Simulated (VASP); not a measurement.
Input of a VASP 6.6.1 run:

The input INCAR:

```
SYSTEM = Ba4Er
PREC = Accurate
ENCUT = 500
EDIFF = 1E-6
ISMEAR = 0
SIGMA = 0.1
LREAL = .False.
LASPH = .True.
NELM = 200
ALGO = Normal
ISIF = 2
LWAVE = .False.
LCHARG = .False.
GGA = PE
NBANDS = 32
GGA_COMPAT = .False.
LMAXMIX = 6
```

The input KPOINTS:

```
Automatic mesh
0
Gamma
  6 6 6
  0 0 0
```

The input POSCAR:

```
Ba4Er
1.0
    6.7516663169      0.0000000000      0.0000000000
    0.0000000000      6.7516663169      0.0000000000
    0.0000000000      0.0000000000      6.7516663169
Ba Er
4 1
Direct
    0.0000000000      0.5000000000      0.5000000000
    0.5000000000      0.0000000000      0.5000000000
    0.5000000000      0.5000000000      0.0000000000
    0.0000000000      0.0000000000      0.0000000000
    0.5000000000      0.5000000000      0.5000000000
```

Potentials or basis: VASP PAW PBE potentials, release 64 (Ba_sv, Er_3), 4f in core.

The run is started by

```sh
$ cat potpaw_PBE.64/Ba_sv/POTCAR potpaw_PBE.64/Er_3/POTCAR > POTCAR
$ mpirun -np 1 vasp_std > vasp.out
```

Task: What does it give for the pressure?

Result: 0.1 GPa.

Task: Predict the band gap on the k mesh.

Result: Zero (an odd number of electrons rules out a gap without spin polarisation).

Caveat: spin-orbit coupling is left out, which moves the levels of the heavy elements; the 4f electrons are frozen in the core, so they carry no moment and show no levels. Spin polarisation is off, so any magnetic state and its effect on volume and gap are missing.

The PBE single point behind this (5 atoms in its input) took 3.2 min of wall time on one MPI rank of Intel Xeon Platinum 8259CL (Skylake/Cascade Lake). The host was shared with other jobs.
